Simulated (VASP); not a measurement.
Write the native input for VASP 6.6.1 that does the following.

```yaml
Task: single point
Functional: PBE
Potentials_or_basis: VASP PAW PBE potentials, release 64 (C, N)
Cutoff: 520 eV
k_mesh: 6 × 6 × 4
Occupations: gaussian, width 0.1 eV
Spin: no spin polarisation
Dipole_correction: no
Further_INCAR_settings: ALGO = Normal; EDIFF = 1e-06; NBANDS = 25
```

The structure of C3N4 lies in POSCAR:

```
C3N4
1.0
    4.5773580900      0.0000000000      0.0000000000
   -2.2886790500      3.9641083900      0.0000000000
    0.0000000000      0.0000000000      4.6449020900
C N
3 4
Direct
    0.5000000000      0.0000000000      0.0000000000
    0.0000000000      0.5000000000      0.0000000000
    0.5000000000      0.5000000000      0.0000000000
    0.0000000000      0.0000000000      0.2596834300
    0.0000000000      0.0000000000      0.7403165700
    0.3333333300      0.6666666700      0.5000000000
    0.6666666700      0.3333333300      0.5000000000
```

The cell was generated, and may not be a known phase.

One way to write it, as run:

INCAR

```
SYSTEM = C3N4
PREC     = Accurate       ! precision mode
ENCUT    = 520            ! plane-wave cutoff, eV
EDIFF    = 1E-6           ! SCF threshold, eV
ISMEAR   = 0              ! smearing method
SIGMA    = 0.1            ! smearing width, eV
LREAL    = .FALSE.        ! projectors in reciprocal space
LASPH    = .TRUE.         ! aspherical terms in the spheres
NELM     = 100            ! most SCF steps
ALGO     = Normal         ! electronic algorithm
ISIF     = 2              ! what is computed and relaxed
LWAVE    = .FALSE.        ! write WAVECAR
LCHARG   = .FALSE.        ! write CHGCAR
GGA      = PE             ! functional
NBANDS   = 25             ! bands
```

KPOINTS

```
regular mesh
0
G
  6 6 4
  0 0 0
```

Potentials or basis: VASP PAW PBE potentials, release 64 (C, N).

Run with:

```console
$ cat potpaw_PBE.64/C/POTCAR potpaw_PBE.64/N/POTCAR > POTCAR
$ mpirun -np 1 vasp_std > vasp.out
```

It gave:

```yaml
Pressure: -29.2 GPa
Largest_force: 0.994 eV/Å
Band_gap_on_the_k_mesh: zero (bands 16 and 17 overlap by 0.58 eV)
```

Caveat: the cell stands under tension.

It took 29 s on 1 thread of AMD EPYC 9R45 (Zen 5), with other jobs on the host, peak memory 0.17 GiB.
